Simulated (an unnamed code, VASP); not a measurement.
## TaN in VASP and in the unnamed code

File INCAR:

```
PREC     = Accurate       # precision mode
ENCUT    = 520            # plane-wave cutoff, eV
EDIFF    = 1E-6           # SCF threshold, eV
ISMEAR   = 1              # smearing method
SIGMA    = 0.1            # smearing width, eV
LREAL    = F              # projectors in reciprocal space
LASPH    = T              # aspherical terms in the spheres
NELM     = 120            # most SCF steps
ALGO     = Normal         # electronic algorithm
ISIF     = 2              # what is computed and relaxed
LWAVE    = F              # write WAVECAR
LCHARG   = F              # write CHGCAR
LDIPOL   = T            
IDIPOL   = 3            
DIPOL    = 0.5 0.5 0.715
GGA      = CA             # functional
NBANDS   = 78             # bands
GGA_COMPAT= F            
NELMDL   = -8
```

File KPOINTS:

```
regular mesh
0
Gamma
  6 6 1
```

File POSCAR:

```
TaN
1.0
    5.3051775639      3.0629456946      0.0000000000
   -5.3051775639      3.0629456946      0.0000000000
    0.0000000000      0.0000000000     25.8136117004
N Ta
8 8
Direct
    0.3333333333      0.6666666667      0.6483457042
    0.3429385466      0.1713824573      0.6524032766
    0.8284439108      0.6570614534      0.6524032766
    0.8286175427      0.1715560892      0.6524032766
    0.6563451313      0.8281806912      0.7441025089
    0.6666666667      0.3333333333      0.7419587773
    0.1718193088      0.8281644400      0.7441025089
    0.1718355600      0.3436548687      0.7441025089
    0.5031118142      0.4968984646      0.6922844989
    0.5031015354      0.0062133496      0.6922844989
    0.9937866504      0.4968881858      0.6922844989
    1.0000000000      0.0000000000      0.6244161574
    0.8369287189      0.6738601430      0.7864936604
    0.8369314241      0.1630712811      0.7864936604
    0.3333333333      0.6666666667      0.7931491517
    0.3261398570      0.1630685759      0.7864936604
```

Input for the unnamed code:

```yaml
crystal:
  lattice:
    - [5.3051775639, 3.0629456946, 0.0]
    - [-5.3051775639, 3.0629456946, 0.0]
    - [0.0, 0.0, 25.8136117004]
  atoms:
    - { symbol: "N", position: [0.3333333333, 0.6666666667, 0.6483457042] }
    - { symbol: "N", position: [0.3429385466, 0.1713824573, 0.6524032766] }
    - { symbol: "N", position: [0.8284439108, 0.6570614534, 0.6524032766] }
    - { symbol: "N", position: [0.8286175427, 0.1715560892, 0.6524032766] }
    - { symbol: Ta, position: [0.5031118142, 0.4968984646, 0.6922844989] }
    - { symbol: Ta, position: [0.5031015354, 0.0062133496, 0.6922844989] }
    - { symbol: Ta, position: [0.9937866504, 0.4968881858, 0.6922844989] }
    - { symbol: Ta, position: [1.0, 0.0, 0.6244161574] }
    - { symbol: "N", position: [0.6563451313, 0.8281806912, 0.7441025089] }
    - { symbol: "N", position: [0.6666666667, 0.3333333333, 0.7419587773] }
    - { symbol: "N", position: [0.1718193088, 0.82816444, 0.7441025089] }
    - { symbol: "N", position: [0.17183556, 0.3436548687, 0.7441025089] }
    - { symbol: Ta, position: [0.8369287189, 0.673860143, 0.7864936604] }
    - { symbol: Ta, position: [0.8369314241, 0.1630712811, 0.7864936604] }
    - { symbol: Ta, position: [0.3333333333, 0.6666666667, 0.7931491517] }
    - { symbol: Ta, position: [0.326139857, 0.1630685759, 0.7864936604] }
basis:
  ecutwfc: 420
kpoints:
  mp_grid: { grid: [6, 6, 1] }
hamiltonian:
  xc: lda
  pseudopotentials: { kind: paw, paw: { folder: soft_1 } }
scf:
  occupations: { method: methfessel_paxton, width: 0.1 }
  n_extra_bands: 16
  max_iter: 160
output:
  forces: true
  eigenvalues: true
efield:
  axis: 3
  dipole_correction: true
```

Alike in both runs: task single point; functional LDA; k mesh 6 × 6 × 1; occupations methfessel-paxton of order 1, width 0.1 eV; no spin polarisation.

|  | VASP | unnamed code |
| --- | --- | --- |
| version | VASP 6.6.1 | unnamed code |
| potentials or method | VASP PAW LDA potentials, release 64 (N, Ta_pv) | scalar-relativistic, plane waves, PAW |
| plane-wave cutoff (eV) | 520 | 420 |
| valence electrons in the cell | 128 | 144 |

```csv
,VASP,unnamed code,unnamed code less VASP
gap on the k mesh at the Fermi level (eV),none,none,-
rms of the force components (eV/Å),1.090,1.096,+0.0060
```

The unnamed code warns that its potentials were made for another functional, while VASP's fit it. LDA's correlation is that of Perdew and Zunger in VASP and of Perdew and Wang (1992) in the unnamed code. A gap of «none» marks a metal or a gap that the smearing closes. VASP's potentials hold 128 valence electrons a cell and the unnamed code's 144, so a difference there can come from the potentials and not from the codes. The unnamed code's warnings: vacuum below fermi.

Neither program's run includes spin-orbit coupling.

Time and hardware:

|  | VASP | unnamed code |
| --- | --- | --- |
| wall time | not given | 4.8 s |
| run on | 1 core | 4 threads |
| processor | virtual AMD Turin | AMD EPYC 7R13 (Zen 3) |
| GPUs | none | 1 NVIDIA H100 GPU |
| launch command | `mpirun -np 1 vasp_std > vasp.out` | not recorded |

Each time is that of a single run on a host shared with other jobs, which can slow it. A run may also have computed things that aren't shown. The unnamed code was a development build.
